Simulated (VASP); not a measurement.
# CuSi15 (F-43m) in VASP: single point with PBEsol+U

Aim: the single point of CuSi15 with PBEsol+U.

Everything below comes from runs of VASP 6.6.1. Logs are shortened: lines on timing, memory, paths and dates and some standing lists are left out, and cuts for length are marked.

## (1) The cell of the first run

It takes space group F-43m (No. 216, cubic). The conventional cell has a = 10.874 Å, b = 10.874 Å, c = 10.874 Å, α = 90.00°, β = 90.00°, γ = 90.00°. Cu (site symmetry -43m) has 4 Si at 2.33 Å within 3.1 Å. Within 3.1 Å of Si (site symmetry 2mm) lie 4 Si at 2.36 Å. Si (site symmetry -43m) has 4 Si at 2.35 Å within 3.1 Å. Si (site symmetry 3m) has 1 Cu at 2.33 Å and 3 Si at 2.36 Å within 3.1 Å. Within 3.1 Å of Si (site symmetry 3m) lie 4 Si at 2.35 to 2.36 Å.

## (2) Single point, PBEsol+U, collinear spin

INCAR

```
SYSTEM = CuSi15
PREC = Accurate
ENCUT = 520
EDIFF = 1E-6
ISMEAR = 0
SIGMA = 0.05
LREAL = Auto
LASPH = .TRUE.
NELM = 150
ALGO = Fast
ISIF = 2
LWAVE = .FALSE.
LCHARG = .FALSE.
ISPIN = 2
MAGMOM = 3 0 0 0 0 0 0 0 0 0 0 0 0 0 0 0
LORBIT = 11
LMAXMIX = 4
LDAU = .TRUE.
LDAUTYPE = 2
LDAUL = 2 -1
LDAUU = 5 0
LDAUJ = 0 0
LDAUPRINT = 1
GGA = PS
NBANDS = 54
```

KPOINTS

```
regular mesh
0
G
  3 3 3
  0 0 0
```

POSCAR

```
CuSi15
1.0
    0.0000000000      5.4370000000      5.4370000000
    5.4370000000      0.0000000000      5.4370000000
    5.4370000000      5.4370000000      0.0000000000
Cu Si
1 15
Direct
    1.0000000000      1.0000000000      0.0000000000
    0.0002682891      0.0002682891      0.4997317109
    0.0002682891      0.4997317109      0.0002682891
    0.0002682891      0.4997317109      0.4997317109
    0.4997317109      0.0002682891      0.0002682891
    0.4997317109      0.0002682891      0.4997317109
    0.4997317109      0.4997317109      0.0002682891
    0.5000000000      0.5000000000      0.5000000000
    0.1235515995      0.1235515995      0.1235515995
    0.1235515995      0.1235515995      0.6293452016
    0.1235515995      0.6293452016      0.1235515995
    0.1249634952      0.6250121683      0.6250121683
    0.6293452016      0.1235515995      0.1235515995
    0.6250121683      0.1249634952      0.6250121683
    0.6250121683      0.6250121683      0.1249634952
    0.6250121683      0.6250121683      0.6250121683
```

Potentials or basis: VASP PAW PBE potentials, release 64 (Cu, Si).

Started as:

```
$ cat potpaw_PBE.64/Cu/POTCAR potpaw_PBE.64/Si/POTCAR > POTCAR
$ mpirun -np 1 vasp_std > vasp.out
```

OUTCAR:

```text
SYSTEM = CuSi15
   PREC = Accurate
   ENCUT = 520
   EDIFF = 1E-6
   ISMEAR = 0
   LREAL = Auto
   LASPH = .TRUE.
   NELM = 150
   ISIF = 2
   ISPIN = 2
   LORBIT = 11
   GGA = PS

 ion  position               nearest neighbor table
   1  0.000  0.000  0.000-  10 2.33  11 2.33  13 2.33   9 2.33
   2  0.000  0.000  0.500-  12 2.36  14 2.36   9 2.36  10 2.36
   3  0.000  0.500  0.000-  12 2.36  15 2.36   9 2.36  11 2.36
   4  0.000  0.500  0.500-  16 2.36  12 2.36  10 2.36  11 2.36
   5  0.500  0.000  0.000-  14 2.36  15 2.36   9 2.36  13 2.36
   6  0.500  0.000  0.500-  16 2.36  14 2.36  10 2.36  13 2.36
[... 8 lines left out ...]
  15  0.625  0.625  0.125-   8 2.35   5 2.36   3 2.36   7 2.36
  16  0.625  0.625  0.625-   8 2.35   6 2.36   7 2.36   4 2.36

  LATTYP: Found a face centered cubic cell.
 ALAT       =    10.8740000000

  Lattice vectors:

 A1 = (   0.0000000000,   5.4370000000,   5.4370000000)
 A2 = (   5.4370000000,   0.0000000000,   5.4370000000)
 A3 = (   5.4370000000,   5.4370000000,   0.0000000000)

Analysis of symmetry for initial positions (statically):
=====================================================================
 Subroutine PRICEL returns:
 Original cell was already a primitive cell.

 Routine SETGRP: Setting up the symmetry group for a
 face centered cubic supercell.

 Subroutine GETGRP returns: Found 24 space group operations
 (whereof 24 operations were pure point group operations)
 out of a pool of 48 trial point group operations.

The static configuration has the point symmetry T_d .

Analysis of symmetry for dynamics (positions and initial velocities):
=====================================================================
 Subroutine PRICEL returns:
 Original cell was already a primitive cell.

 Routine SETGRP: Setting up the symmetry group for a
 face centered cubic supercell.

 Subroutine GETGRP returns: Found 24 space group operations
 (whereof 24 operations were pure point group operations)
 out of a pool of 48 trial point group operations.

The dynamic configuration has the point symmetry T_d .

Analysis of structural, dynamic, and magnetic symmetry:
=====================================================================
 Subroutine PRICEL returns:
 Original cell was already a primitive cell.

 Routine SETGRP: Setting up the symmetry group for a
 face centered cubic supercell.

 Subroutine GETGRP returns: Found 24 space group operations
 (whereof 24 operations were pure point group operations)
 out of a pool of 48 trial point group operations.

The overall configuration has the point symmetry T_d .

[... 188 lines left out ...]
  ext. energy  EPLUGINS =         0.00000000
  ---------------------------------------------------
  free energy    TOTEN  =       -87.14435397 eV

  energy without entropy =      -87.13534008  energy(sigma->0) =      -87.13984702

 E-fermi :   5.6897     XC(G=0):  -9.5771

 val. band max:        4.9945599155   @ k =   0.0000   0.0000   0.0000
 cond. band min:       5.7178927441   @ k =   0.3333   0.3333   0.0000
 fundamental gap:      0.7233328286
 Fermi energy:         5.6897022160

 spin component 1

 k-point     1 :       0.0000    0.0000    0.0000
  band No.  band energies     occupation
      1      -6.2836      1.00000
      2      -4.0806      1.00000
      3      -4.0806      1.00000
      4      -4.0806      1.00000
      5      -3.5753      1.00000
      6      -2.2967      1.00000
[... 189 lines left out ...]
     46       9.0629      0.00000
     47       9.2241      0.00000
 Fermi energy:         5.6897022160

 spin component 2

 k-point     1 :       0.0000    0.0000    0.0000
  band No.  band energies     occupation
      1      -6.2838      1.00000
      2      -4.0808      1.00000
      3      -4.0808      1.00000
      4      -4.0808      1.00000
      5      -3.5756      1.00000
      6      -2.2968      1.00000
[... 189 lines left out ...]
     46       9.0628      0.00000
     47       9.2238      0.00000
 [bands above 47 left out]

------------------------ aborting loop because EDIFF is reached ----------------------------------------

  FORCE on cell =-STRESS in cart. coord.  units (eV):
  Direction    XX          YY          ZZ          XY          YZ          ZX
  --------------------------------------------------------------------------------------
  -------------------------------------------------------------------------------------
  Total       -2.3246386     -2.3246386     -2.3246386      0.0000000     -0.0000000      0.0000000
  in kB      -11.5866539    -11.5866539    -11.5866539      0.0000000     -0.0000000      0.0000000
  external PRESSURE =     -11.5866539 kB  Pullay stress =       0.0000000 kB

 VOLUME and BASIS-vectors are now :
 -----------------------------------------------------------------------------
  energy-cutoff  :      520.00
  volume of cell :      321.45
      direct lattice vectors                 reciprocal lattice vectors
     0.000000000  5.437000000  5.437000000    -0.091962479  0.091962479  0.091962479
     5.437000000  0.000000000  5.437000000     0.091962479 -0.091962479  0.091962479
     5.437000000  5.437000000  0.000000000     0.091962479  0.091962479 -0.091962479

 POSITION                                       TOTAL-FORCE (eV/Angst)
 -----------------------------------------------------------------------------------
      0.00000      0.00000      0.00000        -0.000000     -0.000000      0.000000
      2.71850      2.71850      0.00292        -0.000000     -0.000000     -0.004088
      2.71850      0.00292      2.71850        -0.000000     -0.004088     -0.000000
      5.43408      2.71850      2.71850         0.004088     -0.000000     -0.000000
      0.00292      2.71850      2.71850        -0.004088     -0.000000     -0.000000
      2.71850      5.43408      2.71850        -0.000000      0.004088     -0.000000
[... 8 lines left out ...]
      4.07762      4.07762      6.79638         0.000210      0.000210     -0.000210
      6.79638      6.79638      6.79638        -0.000210     -0.000210     -0.000210
 -----------------------------------------------------------------------------------
    total drift:                               -0.000000     -0.000000     -0.000000

  FREE ENERGIE OF THE ION-ELECTRON SYSTEM (eV)
  ---------------------------------------------------
  free  energy   TOTEN  =       -87.1443539700 eV

  energy  without entropy=      -87.1353400767  energy(sigma->0) =      -87.13984702

 total charge

# of ion       s       p       d       tot
------------------------------------------
    1        0.528   0.390   9.284  10.201
    2        0.759   0.920   0.000   1.679
    3        0.759   0.920   0.000   1.679
    4        0.759   0.920   0.000   1.679
    5        0.759   0.920   0.000   1.679
    6        0.759   0.920   0.000   1.679
[... 8 lines left out ...]
   15        0.753   0.934   0.000   1.687
   16        0.753   0.934   0.000   1.687
--------------------------------------------------
tot         11.980  14.059   9.284  35.323

 magnetization (x)

# of ion       s       p       d       tot
------------------------------------------
    1        0.000  -0.000  -0.000  -0.000
    2        0.000  -0.000   0.000  -0.000
    3        0.000  -0.000   0.000  -0.000
    4        0.000  -0.000   0.000  -0.000
    5        0.000  -0.000   0.000  -0.000
    6        0.000  -0.000   0.000  -0.000
[... 8 lines left out ...]
   15        0.000   0.000   0.000   0.000
   16        0.000   0.000   0.000   0.000
--------------------------------------------------
tot         -0.000  -0.002  -0.000  -0.002
```

Run time: 4.7 min. Hardware: 1 thread of Oxide Virtual Turin-like, shared host; peak memory 0.63 GiB.

Results:

```yaml
Free_energy: -87.1444 eV
Pressure: -1.2 GPa
Largest_force: 0.070 eV/Å
Net_moment: 0.00 μB per cell
Valence_electrons_inside_the_program's_atomic_spheres: Cu 10.20; Si 1.68, 1.69, 1.65 (each value once)
```

Forces on the atoms (eV/Å):
```
Cu   0.000  0.000  0.000
Si   0.000  0.000 -0.004
Si   0.000 -0.004  0.000
Si   0.004  0.000  0.000
Si  -0.004  0.000  0.000
Si   0.000  0.004  0.000
Si   0.000  0.000  0.004
Si   0.000  0.000  0.000
Si  -0.040 -0.040 -0.040
Si   0.040  0.040 -0.040
Si   0.040 -0.040  0.040
Si   0.000  0.000  0.000
Si  -0.040  0.040  0.040
Si   0.000  0.000  0.000
Si   0.000  0.000  0.000
Si   0.000  0.000  0.000
```

Levels at points of the mesh, in eV from the Fermi level:
Spin up:
| k point | band 33 | band 34 | band 35 | band 36 | band 37 | band 38 |
| --- | --- | --- | --- | --- | --- | --- |
| (0.00, 0.00, 0.00) | -0.70 | -0.70 | 0.64 | 0.66 | 0.66 | 0.66 |
Spin down:
| k point | band 33 | band 34 | band 35 | band 36 | band 37 | band 38 |
| --- | --- | --- | --- | --- | --- | --- |
| (0.00, 0.00, 0.00) | -0.70 | -0.70 | 0.64 | 0.66 | 0.66 | 0.66 |

Eigenvalues of the final occupation matrices:
```
    site  spin  trace               eigenvalues
site 1 d     1   4.65  0.92 0.92 0.92 0.94 0.94
site 1 d     2   4.65  0.92 0.92 0.92 0.94 0.94
```

Caveat: the PAW data sets were made with another functional, which shifts forces and pressure a little; the U is typed as a test and isn't derived for this compound.
